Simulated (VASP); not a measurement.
Input of a VASP 6.6.1 run:

File INCAR:

```
ALGO = Normal
EDIFF = 1E-6
ENCUT = 520
GGA = PE
ISIF = 2
ISMEAR = -1
ISPIN = 2
LASPH = True
LCHARG = True
LELF = True
LMAXMIX = 4
LORBIT = 11
LREAL = False
LVHAR = True
LWAVE = False
MAGMOM = 0.6 0.6
NBANDS = 21
NELM = 150
PREC = Accurate
SIGMA = 0.05
```

The input KPOINTS:

```
k-points
0
Gamma
  14 14 7
```

The input POSCAR:

```
Pd
1.0
    2.9415595524      0.0000000000      0.0000000000
   -1.4707797762      2.5474652992      0.0000000000
    0.0000000000      0.0000000000      4.8914521673
Pd
2
Direct
    0.6666666667      0.3333333333      0.7500000000
    0.3333333333      0.6666666667      0.2500000000
```

Potentials or basis: VASP PAW PBE potentials, release 64 (Pd).

Launch:

```bash
$ cat potpaw_PBE.64/Pd/POTCAR > POTCAR
$ mpirun -np 1 vasp_std > vasp.out
```

Task: Estimate the net moment.

Result: 0.85 μB per cell.

Task: Estimate the site moments.

Result: Pd +0.43 μB.

Task: What does it give for the pressure?

Result: -17.6 GPa.

Stress tensor (GPa, compression positive):
```
-17.65   0.00   0.00
  0.00 -17.65   0.00
  0.00   0.00 -17.53
```

Caveat: the cell stands under tension.

Time and hardware: the PBE single point behind this (2 atoms in its input) took 57 s on one MPI rank of Intel Xeon Platinum 8488C (Sapphire Rapids). The host was shared with other jobs, which can slow a run.
